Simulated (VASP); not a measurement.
Input of a VASP 6.6.1 run:

The input POSCAR:

```
CdO
1.0
    0.0000000000      2.3530040401      2.3530040401
    2.3530040401      0.0000000000      2.3530040401
    2.3530040401      2.3530040401      0.0000000000
Cd O
1 1
Direct
    0.0000000000      0.0000000000      0.0000000000
    0.5000000000      0.5000000000      0.5000000000
```

INCAR.step1

```
PREC = Accurate
ENCUT = 520
EDIFF = 1E-5
ISMEAR = -1
SIGMA = 0.02
LREAL = False
LASPH = True
NELM = 120
ALGO = Normal
ISIF = 2
LWAVE = True
LCHARG = False
NBANDS = 20
GGA = PE
GGA_COMPAT = False
```

File INCAR.step2:

```
PREC = Accurate
ENCUT = 520
EDIFF = 1E-6
ISMEAR = -1
SIGMA = 0.02
LREAL = False
LASPH = True
NELM = 120
ALGO = Normal
ISIF = 2
LWAVE = False
LCHARG = False
GGA = PE
LHFCALC = True
HFSCREEN = 0.2079
PRECFOCK = Normal
NBANDS = 20
ISTART = 1
GGA_COMPAT = False
```

File KPOINTS:

```
Automatic mesh
0
Gamma
  4 4 4
```

Potentials or basis: VASP PAW PBE potentials, release 64 (Cd_sv_GW, O).

The run is started by

```sh
$ cat potpaw_PBE.64/Cd_sv_GW/POTCAR potpaw_PBE.64/O/POTCAR > POTCAR
$ cp INCAR.step1 INCAR
$ mpirun -np 1 vasp_std > vasp.out
$ cp INCAR.step2 INCAR
$ mpirun -np 1 vasp_std > vasp.out
```

**Question.** Estimate the pressure.

**Answer.** -2.4 GPa.

**Question.** Predict the band gap on the k mesh.

**Answer.** 0.92 eV (least direct gap 2.29 eV).

Caveat: the k points lie up to 0.58 Å⁻¹ apart; the PAW data sets were made with another functional, which shifts forces and pressure a little. A k mesh can miss the band edges.

The HSE06 single point behind this (2 atoms in its input) took 13 min (wall time) on one MPI rank of Intel Xeon Platinum 8259CL (Skylake/Cascade Lake). The host was shared with other jobs, which can slow a run.
